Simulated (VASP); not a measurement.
# TaN: single point with LDA

The system is TaN.

```
CELL_PARAMETERS angstrom
0.00000 2.17384 2.17384
2.17384 0.00000 2.17384
2.17384 2.17384 0.00000
ATOMIC_POSITIONS crystal
Ta 0.49783 0.50434 0.50217
N 0.02806 0.94388 0.97194
```

This cell differs from its parent crystal: atoms displaced along several vibrational modes.

```yaml
Program: VASP 6.6.1
Task: single point
Functional: LDA
Potentials_or_basis: VASP PAW LDA potentials, release 64 (Ta_sv_GW, N)
Cutoff: 700 eV
k_mesh: 18 × 18 × 18
Occupations: gaussian, width 0.15 eV
Spin: no spin polarisation
```

```json
{
 "Pressure": "9.5 GPa",
 "Largest force": "2.380 eV/Å",
 "Band gap on the k mesh": "zero (bands 9 and 10 overlap by 3.37 eV)"
}
```

Forces in eV/Å, atoms in the order of the input:
```
Ta  -2.288  0.000 -0.654
N    2.288  0.000  0.654
```

Stress tensor (GPa, compression positive):
```
23.35  0.00 -1.91
 0.00  1.30  0.00
-1.91  0.00  3.85
```

Levels at points of the mesh, in eV from the Fermi level:
```
           k point  band 6  band 7  band 8  band 9  band 10  band 11  band 12  band 13
(0.00, 0.00, 0.00)   -4.75   -4.67   -4.54   -2.08    -1.13    -1.05     0.32     1.29
(0.50, 0.00, 0.00)  -10.46   -7.65   -7.50    1.81     1.96     2.26     3.79     7.17
(0.00, 0.50, 0.00)  -10.41   -7.75   -7.67    1.86     2.07     2.34     4.11     7.41
(0.50, 0.50, 0.00)   -6.73   -6.51   -4.71   -3.26     2.63     3.84     3.88     4.78
(0.00, 0.50, 0.50)   -6.37   -5.81   -4.59   -4.32     2.41     3.83     3.84     4.30
(0.50, 0.00, 0.50)   -6.79   -6.53   -4.75   -3.14     2.66     3.85     3.88     4.78
```

Wall time 9.4 min on 1 thread of Intel(R) Xeon(R) Platinum 8488C (Sapphire Rapids), on a shared host, peak memory 0.9 GiB.

Caveat: the cell differs from its parent crystal (atoms displaced along several vibrational modes); the stress differs along the axes, from 1 to 23 GPa; spin-orbit coupling is left out, which moves the levels of the heavy elements; forces of over 1 eV/Å act on the atoms, so gaps and moduli don't describe the material at rest.
